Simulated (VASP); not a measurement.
# Ho3N (P-62m) in VASP: single point with PBE

Aim: the single point of Ho3N with PBE.

Program: VASP 6.6.1. These are calculated values, not measurements. Logs are shortened: lines on timing, memory, paths and dates and some standing lists are left out, and cuts for length are marked.

**1. The cell of the first run**

Symmetry: P-62m, No. 189, hexagonal system. The conventional cell has a = 6.708 Å, b = 6.708 Å, c = 5.147 Å, α = 90.00°, β = 90.00°, γ = 120.00°. Within 3.4 Å of Ho (site symmetry -6) lie 2 N at 2.57 Å and 6 Ho at 3.40 Å. Within 2.9 Å of Ho (site symmetry m2m) lie 2 N at 2.22 Å. Ho (site symmetry -62m) has 12 Ho at 3.43 to 3.87 Å and 12 N at 4.65 Å within 4.7 Å. N (site symmetry -6) has 5 Ho at 2.22 to 2.57 Å within 2.9 Å.

The cell was generated, and may not be a known phase.

**2. Single point, PBE**

The input, INCAR:

```
PREC = Accurate
ENCUT = 600
EDIFF = 1E-6
ISMEAR = 0
SIGMA = 0.1
LREAL = F
LASPH = T
NELM = 200
ALGO = Normal
ISIF = 2
LWAVE = F
LCHARG = F
GGA = PE
NBANDS = 42
GGA_COMPAT = F
LMAXMIX = 6
```

The input, KPOINTS:

```
regular mesh
0
Gamma
  3 3 4
```

The input, POSCAR:

```
Ho3N
1.0
    6.7076829879      0.0000000000      0.0000000000
   -3.3538414940      5.8090238681      0.0000000000
    0.0000000000      0.0000000000      5.1473336233
Ho N
6 2
Direct
    0.3333333333      0.6666666667      0.5000000000
    0.6666666667      0.3333333333      0.5000000000
    0.6621684356      0.0000000000      0.0000000000
    0.0000000000      0.6621684356      0.0000000000
    0.3378315644      0.3378315644      0.0000000000
    0.0000000000      0.0000000000      0.5000000000
    0.3333333333      0.6666666667      0.0000000000
    0.6666666667      0.3333333333      0.0000000000
```

Potentials or basis: VASP PAW PBE potentials, release 64 (Ho_3, N), 4f in core.

Started as:

```bash
cat potpaw_PBE.64/Ho_3/POTCAR potpaw_PBE.64/N/POTCAR > POTCAR
mpirun -np 1 vasp_std > vasp.out
```

OUTCAR:

```text
PREC = Accurate
   ENCUT = 600
   EDIFF = 1E-6
   ISMEAR = 0
   LREAL = F
   LASPH = T
   NELM = 200
   ISIF = 2
   GGA = PE

 ion  position               nearest neighbor table
   1  0.333  0.667  0.500-   7 2.57   7 2.57   4 3.40   4 3.40   3 3.40   3 3.40   5 3.40   5 3.40

   2  0.667  0.333  0.500-   8 2.57   8 2.57   3 3.40   3 3.40   4 3.40   4 3.40   5 3.40   5 3.40

   3  0.662  0.000  0.000-   8 2.22   7 2.22   2 3.40   2 3.40   1 3.40   1 3.40   6 3.43   6 3.43

   4  0.000  0.662  0.000-   7 2.22   8 2.22   1 3.40   1 3.40   2 3.40   2 3.40   6 3.43   6 3.43

   5  0.338  0.338  0.000-   8 2.22   7 2.22   2 3.40   2 3.40   1 3.40   1 3.40   6 3.43   6 3.43

   6  0.000  0.000  0.500-   3 3.43   3 3.43   5 3.43   5 3.43   4 3.43   4 3.43
   7  0.333  0.667  0.000-   4 2.22   3 2.22   5 2.22   1 2.57   1 2.57
   8  0.667  0.333  0.000-   3 2.22   4 2.22   5 2.22   2 2.57   2 2.57

  LATTYP: Found a hexagonal cell.
 ALAT       =     6.7076829879
 C/A-ratio  =     0.7673787853

  Lattice vectors:

 A1 = (   6.7076829879,   0.0000000000,   0.0000000000)
 A2 = (  -3.3538414940,   5.8090238681,   0.0000000000)
 A3 = (   0.0000000000,   0.0000000000,   5.1473336233)

Analysis of symmetry for initial positions (statically):
=====================================================================
 Subroutine PRICEL returns:
 Original cell was already a primitive cell.

 Routine SETGRP: Setting up the symmetry group for a
 hexagonal supercell.

 Subroutine GETGRP returns: Found 12 space group operations
 (whereof 12 operations were pure point group operations)
 out of a pool of 24 trial point group operations.

The static configuration has the point symmetry D_3h.

Analysis of symmetry for dynamics (positions and initial velocities):
=====================================================================
 Subroutine PRICEL returns:
 Original cell was already a primitive cell.

 Routine SETGRP: Setting up the symmetry group for a
 hexagonal supercell.

 Subroutine GETGRP returns: Found 12 space group operations
 (whereof 12 operations were pure point group operations)
 out of a pool of 24 trial point group operations.

The dynamic configuration has the point symmetry D_3h.

 Subroutine INISYM returns: Found 12 space group operations
 (whereof 12 operations are pure point group operations),
 and found     1 'primitive' translations

----------------------------------------------------------------------------------------

                                     Primitive cell

  volume of cell :     200.5663

  direct lattice vectors                    reciprocal lattice vectors
     6.707682988  0.000000000  0.000000000     0.149082776  0.086072981  0.000000000
    -3.353841494  5.809023868  0.000000000     0.000000000  0.172145962  0.000000000
     0.000000000  0.000000000  5.147333623     0.000000000  0.000000000  0.194275342

  length of vectors
     6.707682988  6.707682988  5.147333623     0.172145962  0.172145962  0.194275342

  position of ions in fractional coordinates (direct lattice)
     0.333333333  0.666666667  0.500000000
     0.666666667  0.333333333  0.500000000
     0.662168436  0.000000000  0.000000000
     0.000000000  0.662168436  0.000000000
     0.337831564  0.337831564  0.000000000
     0.000000000  0.000000000  0.500000000
     0.333333333  0.666666667  0.000000000
     0.666666667  0.333333333  0.000000000

  ion indices of the primitive-cell ions
   primitive index   ion index
                 1           1
                 2           2
                 3           3
                 4           4
                 5           5
                 6           6
                 7           7
                 8           8

----------------------------------------------------------------------------------------

 KPOINTS: regular mesh

Automatic generation of k-mesh.
 Grid dimensions read from file:
 generate k-points for:    3    3    4

 Generating k-lattice:

  Cartesian coordinates                     Fractional coordinates (reciprocal lattice)
     0.049694259  0.028690994  0.000000000     0.333333333  0.000000000  0.000000000
     0.000000000  0.057381987  0.000000000     0.000000000  0.333333333  0.000000000
     0.000000000  0.000000000  0.048568835     0.000000000  0.000000000  0.250000000

  Length of vectors
     0.057381987  0.057381987  0.048568835

  Shift w.r.t. Gamma in fractional coordinates (k-lattice)
     0.000000000  0.000000000  0.000000000

 Subroutine IBZKPT returns following result:
 ===========================================

 Found      9 irreducible k-points:

 Following reciprocal coordinates:
            Coordinates               Weight
  0.000000  0.000000  0.000000      1.000000
  0.333333  0.000000  0.000000      6.000000
  0.333333  0.333333  0.000000      2.000000
  0.000000  0.000000  0.250000      2.000000
  0.333333  0.000000  0.250000     12.000000
  0.333333  0.333333  0.250000      4.000000
  0.000000  0.000000  0.500000      1.000000
  0.333333  0.000000  0.500000      6.000000
  0.333333  0.333333  0.500000      2.000000
   k-points           NKPTS =      9   k-points in BZ     NKDIM =      9   number of bands    NBANDS=     42
   number of dos      NEDOS =    301   number of ions     NIONS =      8
   total plane-waves  NPLWV = 122472
   dimension x,y,z NGX =    54 NGY =   54 NGZ =   42
   dimension x,y,z NGXF=   108 NGYF=  108 NGZF=   84
   ions per type =               6   2
   NGX,Y,Z   is equivalent  to a cutoff of  13.38, 13.38, 13.56 a.u.
   NGXF,Y,Z  is equivalent  to a cutoff of  26.77, 26.77, 27.13 a.u.
 SYSTEM =  unknown system
   PREC   = accura    normal or accurate (medium, high low for compatibility)
   ISTART =      0    job   : 0-new  1-cont  2-samecut
   ICHARG =      2    charge: 1-file 2-atom 10-const
   ISPIN  =      1    spin polarized calculation?
   LNONCOLLINEAR =      F non collinear calculations
   LSORBIT =      F    spin-orbit coupling
   LASPH  =      T    aspherical Exc in radial PAW
   ENCUT  =  600.0 eV  44.10 Ry    6.64 a.u.  13.40 13.40 10.28*2*pi/ulx,y,z
   NELM   =    200;   NELMIN=  2; NELMDL= -5     # of ELM steps
   EDIFF  = 0.1E-05   stopping-criterion for ELM
   LREAL  =      F    real-space projection
   EDIFFG = 0.1E-04   stopping-criterion for IOM
   NSW    =      0    number of steps for IOM
   IBRION =     -1    ionic relax: 0-MD 1-quasi-New 2-CG
   NFREE  =      0    steps in history (QN), initial steepest desc. (CG)
   ISIF   =      2    stress and relaxation
   ISYM   =      2    0-nonsym 1-usesym 2-fastsym
   POTIM  = 0.5000    time-step for ionic-motion
   TEBEG  =    0.0;   TEEND  =   0.0 temperature during run
   PSTRESS=    0.0 pullay stress
   NELECT =      64.0000    total number of electrons
   NUPDOWN=      -1.0000    fix difference up-down
   EMIN   =  10.00;   EMAX   =-10.00  energy-range for DOS
   EFERMI =   0.00;   METHOD = LEGACY
   ISMEAR =     0;   SIGMA  =   0.10  broadening in eV -4-tet -1-fermi 0-gaus
   EFERMI_NEDOS =   21; number of points for ismear=-14 and -15
   IALGO  =     38    algorithm
   IMIX   =      4    mixing-type and parameters
     AMIX     =   0.40;   BMIX     =  1.00
     AMIX_MAG =   1.60;   BMIX_MAG =  1.00
  volume/ion in A,a.u.               =      25.07       169.19
  Fermi-wavevector in a.u.,A,eV,Ry     =   1.118705  2.114045 17.027696  1.251500
  Thomas-Fermi vector in A             =   2.255338
   LORBIT       =      0    0 simple, 1 ext, 2 COOP (PROOUT), +10 PAW based schemes
   GGA     = PE    functional components
   LHFCALC =     F    Hartree Fock is set to
   AEXX    =    0.0000 exact exchange contribution
   IVDW    =     0    specifies the selected vdW correction
   LEPSILON=     F    determine dielectric tensor
   LRPA    =     F    only Hartree local field effects (RPA)
 non-spin polarized calculation
 Gauss-broadening in eV      SIGMA  =   0.10
  energy-cutoff  :      600.00
  volume of cell :      200.57
 maximum number of plane-waves:      6735
 NGX is ok and might be reduce to    54
   NGX = 27   NGY = 27   NGZ = 21

 number of electron      64.0000001 magnetization

 Free energy of the ion-electron system (eV)
  ---------------------------------------------------
  ext. energy  EPLUGINS =         0.00000000
  ---------------------------------------------------
  free energy    TOTEN  =       -48.66579076 eV

  energy without entropy =      -48.60374217  energy(sigma->0) =      -48.63476646

 E-fermi :   3.0177     XC(G=0):  -9.9129

 val. band max:        2.9553255466   @ k =   0.3333   0.0000   0.2500
 cond. band min:       3.0303071590   @ k =   0.3333   0.0000   0.0000
 fundamental gap:      0.0749816123
 Fermi energy:         3.0176876269

 k-point     1 :       0.0000    0.0000    0.0000
  band No.  band energies     occupation
      1     -21.3012      2.00000
      2     -21.2417      2.00000
      3     -21.2417      2.00000
      4     -21.1906      2.00000
      5     -21.1906      2.00000
      6     -21.1379      2.00000
[... 34 lines left out ...]
     41       5.2557      0.00000
     42       6.3261      0.00000

 k-point     2 :       0.3333    0.0000    0.0000
  band No.  band energies     occupation
      1     -21.2636      2.00000
      2     -21.2591      2.00000
      3     -21.2306      2.00000
      4     -21.1710      2.00000
      5     -21.1642      2.00000
      6     -21.1561      2.00000
[... 34 lines left out ...]
     41       5.5048      0.00000
     42       5.8812      0.00000

 k-point     3 :       0.3333    0.3333    0.0000
  band No.  band energies     occupation
      1     -21.2402      2.00000
      2     -21.2149      2.00000
      3     -21.2149      2.00000
      4     -21.2092      2.00000
      5     -21.2092      2.00000
      6     -21.1420      2.00000
[... 222 lines left out ...]
      4     -21.2634      2.00000
      5     -21.1677      2.00000
      6     -21.1440      2.00000
[... 34 lines left out ...]
     41       5.5179      0.00000
     42       5.8260      0.00000

 k-point     9 :       0.3333    0.3333    0.5000
  band No.  band energies     occupation
      1     -21.2923      2.00000
      2     -21.2923      2.00000
      3     -21.2877      2.00000
      4     -21.2554      2.00000
      5     -21.2554      2.00000
      6     -21.1228      2.00000
[... 34 lines left out ...]
     41       5.2952      0.00000
     42       5.2955      0.00000

------------------------ aborting loop because EDIFF is reached ----------------------------------------

  FORCE on cell =-STRESS in cart. coord.  units (eV):
  Direction    XX          YY          ZZ          XY          YZ          ZX
  --------------------------------------------------------------------------------------
  -------------------------------------------------------------------------------------
  Total        0.5305255      0.5305255      0.2389605     -0.0000000      0.0000000      0.0000000
  in kB        4.2379790      4.2379790      1.9088799     -0.0000000      0.0000000      0.0000000
  external PRESSURE =       3.4616127 kB  Pullay stress =       0.0000000 kB

 VOLUME and BASIS-vectors are now :
 -----------------------------------------------------------------------------
  energy-cutoff  :      600.00
  volume of cell :      200.57
      direct lattice vectors                 reciprocal lattice vectors
     6.707682988  0.000000000  0.000000000     0.149082776  0.086072981  0.000000000
    -3.353841494  5.809023868  0.000000000     0.000000000  0.172145962  0.000000000
     0.000000000  0.000000000  5.147333623     0.000000000  0.000000000  0.194275342

 POSITION                                       TOTAL-FORCE (eV/Angst)
 -----------------------------------------------------------------------------------
     -0.00000      3.87268      2.57367        -0.000000      0.000000      0.000000
      3.35384      1.93634      2.57367        -0.000000      0.000000      0.000000
      4.44162      0.00000      0.00000         0.085679      0.000000     -0.000000
     -2.22081      3.84655      0.00000        -0.042840      0.074200     -0.000000
      1.13303      1.96247      0.00000        -0.042840     -0.074200      0.000000
      0.00000      0.00000      2.57367        -0.000000     -0.000000      0.000000
     -0.00000      3.87268      0.00000        -0.000000      0.000000      0.000000
      3.35384      1.93634      0.00000        -0.000000     -0.000000      0.000000
 -----------------------------------------------------------------------------------
    total drift:                               -0.000000     -0.000001      0.000000

  FREE ENERGIE OF THE ION-ELECTRON SYSTEM (eV)
  ---------------------------------------------------
  free  energy   TOTEN  =       -48.6657907583 eV

  energy  without entropy=      -48.6037421700  energy(sigma->0) =      -48.63476646
```

Wall time 86 s (1 thread of AMD EPYC 9R45 (Zen 5), shared host); peak memory 0.34 GiB.

What came out:

* Free energy: -48.6658 eV
* Pressure: 0.3 GPa
* Largest force: 0.086 eV/Å
* Band gap on the k mesh: zero (bands 32 and 33 overlap by 0.38 eV)

Forces in eV/Å, atoms in the order of the input:
```
Ho   0.000  0.000  0.000
Ho   0.000  0.000  0.000
Ho   0.086  0.000  0.000
Ho  -0.043  0.074  0.000
Ho  -0.043 -0.074  0.000
Ho   0.000  0.000  0.000
N    0.000  0.000  0.000
N    0.000  0.000  0.000
```

Caveat: the k points lie up to 0.36 Å⁻¹ apart; spin-orbit coupling is left out, which moves the levels of the heavy elements; the 4f electrons are frozen in the core, so they carry no moment and show no levels; the run has no spin polarisation. Spin polarisation is off, so any magnetic state and its effect on volume and gap are missing.

The gap in the log of VASP goes by the Fermi energy; the results here count the filled bands.